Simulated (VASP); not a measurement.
Crystal: CsH.

```xyz
2
Lattice="0.1422 3.5325 3.5325 3.5325 0.1422 3.5325 3.5325 3.5325 0.1422" Properties=species:S:1:pos:R:3 pbc="T T T"
Cs    0.0286    0.0286    0.0286
H     1.7732    1.7732    1.7732
```

This cell differs from its parent crystal: epitaxial 111 strain -3.0%.

Base run:

```yaml
Program: VASP 6.6.1
Functional: HSE06
Potentials_or_basis: VASP PAW PBE potentials, release 64 (Cs_sv, H)
Cutoff: 520 eV
k_mesh: 4 × 4 × 4
Occupations: gaussian, width 0.01 eV
Spin: no spin polarisation
```

Its results: band gap on the k mesh 3.77 eV (least direct gap 3.81 eV); pressure 0.2 GPa.

Question: The run is repeated on the same cell with these changes: functional from HSE06 to r2SCAN; k mesh from 4 × 4 × 4 to 6 × 6 × 6. What comes out?

Answer: Band gap on the k mesh 3.13 eV (least direct gap 3.17 eV); pressure 0.2 GPa.

Several settings changed at once.

Caveats: the structure was generated, so it needn't be the stable form of CsH; the PAW data sets were made with another functional, which shifts forces and pressure a little; spin-orbit coupling is left out, which moves the levels of the heavy elements.

A k mesh can miss the band edges.

Wall times with 2 atoms in the input: r2SCAN single point, 63 s; HSE06 single point, 4 min. They ran on one MPI rank of Intel Xeon 6975P-C (Granite Rapids). Launch command: `mpirun -np 1 vasp_std > vasp.out`. Each time covers all that its run computed. The hosts were shared, so the times are rough.
